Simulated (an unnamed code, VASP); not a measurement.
# Co: VASP beside the unnamed code

```
CELL_PARAMETERS angstrom
2.52199 0.00000 0.00000
-1.26100 2.18411 0.00000
0.00000 0.00000 4.11638
ATOMIC_POSITIONS crystal
Co 0.33333 0.66667 0.25000
Co 0.66667 0.33333 0.75000
```

Change from the starting cell: volume scaled by 1.02, ions relaxed.

Alike in both runs: functional PBE; k mesh 21 × 21 × 11; occupations fermi-dirac, width 0.05 eV; collinear spin.

The unnamed code relaxed the structure, and its values are those at the end. VASP's run is a single point on that final structure, the one shown.

```csv
,VASP,unnamed code
version,VASP 6.6.1,unnamed code
potentials or method,"VASP PAW PBE potentials, release 64 (Co)","plane-wave PAW, scalar-relativistic"
plane-wave cutoff (eV),520,420
valence electrons in the cell,18,34
```

```tsv
	VASP	unnamed code	unnamed code less VASP
pressure (GPa)	-8.7	-8.1	+0.57
net moment per atom (μB)	1.64	1.66	+0.013
size of the moment on the site where the two differ most (μB)	1.67	1.74	+0.063
```

Site moments also hang on the region over which each program counts them. The functional is the same, so the differences come from potentials, cutoffs and numerics. VASP's potentials hold 18 valence electrons a cell and the unnamed code's 34, so a difference there can come from the potentials and not from the codes. The unnamed code's warnings: stress scf threshold loose.

Run times:

- unnamed code: 22 s of wall time on 1 thread of an Intel Xeon Platinum 8375C (Ice Lake), started by `dft run input.yaml --threads 1 --pin off --max-ram 3072MiB --backend cpu --events-out ev --progress --plain --runs-dir out`.

Each time is that of a single run on a host shared with other jobs, which can slow it. The unnamed code's time covers its whole relaxation. The unnamed code was a development build. These times show the scale of the cost.
